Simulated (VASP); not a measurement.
Here is a VASP 6.6.1 calculation.

File INCAR:

```
SYSTEM = TiB2
  PREC = Accurate
  ENCUT = 520
  EDIFF = 1E-8
  ISMEAR = -1
  SIGMA = 0.08
  LREAL = .False.
  LASPH = .True.
  NELM = 80
  ALGO = Normal
  ISIF = 2
  LWAVE = .False.
  LCHARG = .False.
  GGA = PS
  LEFG = .True.
  NBANDS = 16
```

Contents of KPOINTS:

```
regular mesh
0
Gamma
  15 15 13
  0 0 0
```

POSCAR

```
TiB2
1.0
    3.0088673998      0.0000000000      0.0000000000
   -1.5044336999      2.6057556048      0.0000000000
    0.0000000000      0.0000000000      3.2067322330
Ti B
1 2
Direct
    0.0000000000      0.0000000000      0.0000000000
    0.3333333333      0.6666666667      0.5000000000
    0.6666666667      0.3333333333      0.5000000000
```

Potentials or basis: VASP PAW PBE potentials, release 64 (Ti_sv, B).

Command:

```console
$ cat potpaw_PBE.64/Ti_sv/POTCAR potpaw_PBE.64/B/POTCAR > POTCAR
$ mpirun -np 1 vasp_std > vasp.out
```

Problem. What does it give for the pressure?

Solution. 0.4 GPa.

Problem. Predict the band gap on the k mesh.

Solution. Zero (bands 9 and 10 overlap by 0.48 eV).

Stress tensor (GPa, compression positive):
```
 1.82  0.00  0.00
 0.00  1.82  0.00
 0.00  0.00 -2.34
```

Caveat: without QUAD_EFG the Cq values of the log hold for a quadrupole moment of 1 mb, not for the nuclei; the PAW data sets were made with another functional, which shifts forces and pressure a little.

Cost: the VASP run behind this (3 atoms in its input) took 37 s (wall time) on one MPI rank of Intel Xeon Platinum 8488C (Sapphire Rapids). The host was shared with other jobs, which can slow a run.
